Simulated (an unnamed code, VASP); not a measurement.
## Two plane-wave programs on AlAs

```
Al As
1.0
     0.00000    2.83040    2.83040
     2.83040    0.00000    2.83040
     2.83040    2.83040    0.00000
Al As
1 1
Direct
  0.00000 0.00000 0.00000
  0.75000 0.75000 0.75000
```

Alike in both runs: functional r2SCAN; dispersion D4; k mesh 6 × 6 × 6; no spin polarisation.

The unnamed code relaxed the structure, and its values are those at the end. VASP's run is a single point on that final structure, the one shown.

```csv
,VASP,unnamed code
version,VASP 6.6.1,unnamed code
potentials or method,"VASP PAW PBE potentials, release 64 (Al, As), cutoff 550 eV","plane waves, PAW"
occupations,"gaussian, width 0.01 eV",fixed
valence electrons in the cell,8,18
```

The unnamed code gave:

| Item | Value |
| --- | --- |
| pressure (GPa) | 0.0 |

What did VASP give for the same quantities?

Pressure (GPa): -0.1.

VASP's potentials were made for PBE, not for r2SCAN. VASP's potentials hold 8 valence electrons a cell and the unnamed code's 18, so a difference there can come from the potentials and not from the codes.
